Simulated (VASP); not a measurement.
The system is SrAg2B2.

```
Sr Ag B
1.0
     2.86725   -1.65292    0.00000
     2.86725    1.65292    0.00000
    -1.86496    0.00000    7.56385
Sr Ag B
1 2 2
Direct
  0.00000 0.00000 0.50000
  0.22480 0.22480 0.16484
  0.77520 0.77520 0.83516
  0.39675 0.39675 0.69531
  0.60325 0.60325 0.30469
```

The cell was generated, and may not be a known phase.

```yaml
Program: VASP 6.6.1
Task: relaxation of cell and atoms
Functional: PBE
Potentials_or_basis: VASP PAW PBE potentials, release 64 (Sr_sv, Ag, B)
Cutoff: 600 eV
k_mesh: 6 × 6 × 2
Occupations: gaussian, width 0.1 eV
Spin: no spin polarisation
```

At the start: pressure 27.3 GPa; volume 14.34 Å³/atom.

**Question.** How do energy, volume and symmetry change on relaxing?

**Answer.** Over 28 steps the energy falls by 956.0 meV/atom and the volume is 17.70 Å³/atom (+23.5 %); space group R-3m (No. 166, to 0.1 Å) before and after.

The path:
| step | energy change (eV) | largest force (eV/Å) | pressure (GPa) | volume (Å³) |
| --- | --- | --- | --- | --- |
| 1 | 0.0000 | 2.9568 | 27.27 | 71.70 |
| 2 | -1.8338 | 1.3387 | -5.14 | 100.12 |
| 3 | -1.9026 | 1.6001 | -1.96 | 93.98 |
| 4 | -2.1395 | 1.0794 | -1.28 | 92.72 |
| 5 | -2.3165 | 0.5222 | 1.05 | 90.32 |
| 6 | -2.3912 | 0.4241 | -0.70 | 91.87 |
| 7 | -2.4930 | 0.2421 | -4.72 | 96.33 |
| 8 | -2.5222 | 0.2659 | -4.68 | 96.03 |
| 9 | -2.6155 | 0.3703 | -4.64 | 95.10 |
| 10 | -2.8549 | 0.6630 | -4.65 | 93.08 |
| 11 | -3.3936 | 1.3297 | -2.94 | 88.33 |
| 12 | -3.1776 | 4.2261 | 22.33 | 75.87 |
| 13 | -3.3426 | 1.5774 | -2.09 | 86.75 |
| 14 | -3.8304 | 2.4272 | 3.21 | 81.68 |
| 15 | -3.9793 | 2.0521 | 8.77 | 78.87 |
| 16 | -3.9409 | 1.4933 | 10.94 | 78.05 |
| 17 | -4.5285 | 0.9967 | -2.46 | 90.43 |
| 18 | -4.5291 | 0.9805 | -2.72 | 90.83 |
| 19 | -4.6629 | 0.8788 | 0.06 | 89.46 |
| 20 | -4.6631 | 0.9690 | 0.19 | 89.41 |
| 21 | -4.7600 | 0.3603 | 0.25 | 88.76 |
| 22 | -4.7741 | 0.1979 | 0.43 | 88.33 |
| 23 | -4.7740 | 0.1973 | 0.44 | 88.31 |
| 24 | -4.7771 | 0.1323 | -0.15 | 88.76 |
| 25 | -4.7774 | 0.1073 | -0.40 | 88.96 |
| 26 | -4.7794 | 0.0507 | -0.22 | 88.81 |
| 27 | -4.7795 | 0.0643 | -0.16 | 88.76 |
| 28 | -4.7801 | 0.0189 | -0.04 | 88.51 |

Final structure:
```xyz
5
Lattice="3.5820 -2.0795 -0.0146 3.5820 2.0795 -0.0146 -2.3189 0.0000 5.9510" Properties=species:S:1:pos:R:3 pbc="T T T"
Sr   -1.1595    0.0000    2.9755
Ag    1.2056    0.0000    0.7088
Ag    3.6394    0.0000    5.2131
B     1.2407    0.0000    5.1211
B     3.6043    0.0000    0.8008
```

Caveat: the k points lie up to 0.53 Å⁻¹ apart in the final cell, too coarse for converged energies and pressures of a metal; the volume moved by over 15 % at a fixed basis, so the end points are rough.

Run time: the PBE cell relaxation behind this (5 atoms in its input) took 14 min (wall time) on one MPI rank of AMD EPYC 9R45 (Zen 5). Command: `mpirun -np 1 vasp_std > vasp.out`. The host was shared with other jobs, which can slow a run.
